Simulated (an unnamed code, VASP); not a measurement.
## BaS: VASP beside the unnamed code

File INCAR:

```
PREC = Accurate
ENCUT = 600
EDIFF = 1E-7
ISMEAR = -1
SIGMA = 0.05
LREAL = False
LASPH = True
NELM = 100
ALGO = Normal
ISIF = 3
LWAVE = False
LCHARG = False
GGA = PE
IBRION = 2
NSW = 100
EDIFFG = -0.005
```

The input KPOINTS:

```
regular mesh
0
Gamma
  12 12 12
```

The input POSCAR:

```
BaS
1.0
    0.0000000000      2.9384922382      2.9384922382
    2.9384922382      0.0000000000      2.9384922382
    2.9384922382      2.9384922382      0.0000000000
Ba S
1 1
Direct
    0.0000000000      0.0000000000      0.0000000000
    0.5000000000      0.5000000000      0.5000000000
```

Input for the unnamed code:

```yaml
crystal:
  lattice:
    - [0.0, 2.9384922382, 2.9384922382]
    - [2.9384922382, 0.0, 2.9384922382]
    - [2.9384922382, 2.9384922382, 0.0]
  atoms:
    - { symbol: Ba, position: [0.0, 0.0, 0.0] }
    - { symbol: S, position: [0.5, 0.5, 0.5] }
kpoints:
  mp_grid: { grid: [12, 12, 12] }
scf:
  occupations: { method: fermi_dirac, width: 0.05 }
hamiltonian:
  xc: pbe
  pseudopotentials: { kind: paw }
output:
  forces: true
  stress: true
relax:
  f_tol: 0.005
  max_steps: 80
  cell: {}
```

Alike in both runs: task relaxation of cell and atoms; functional PBE; k mesh 12 × 12 × 12; occupations fermi-dirac, width 0.05 eV; no spin polarisation.

|  | VASP | unnamed code |
| --- | --- | --- |
| version | VASP 6.6.1 | unnamed code |
| potentials or method | VASP PAW PBE potentials, release 64 (Ba_sv, S) | PAW with the unnamed code's default frozen-core files, scalar-relativistic |
| plane-wave cutoff (eV) | 600 | 420 |
| valence electrons in the cell | 16 | 16 |

VASP gave:

* relaxed volume (Å³/atom): 33.64
* relaxed cell length with the largest relative difference (Å): 4.565

Problem. Which values does the unnamed code return?

Solution. Relaxed volume (Å³/atom): 33.17; relaxed cell length with the largest relative difference (Å): 4.544.

Neither program's run includes spin-orbit coupling. Noted on VASP's run: the volume moved by over 15 %.
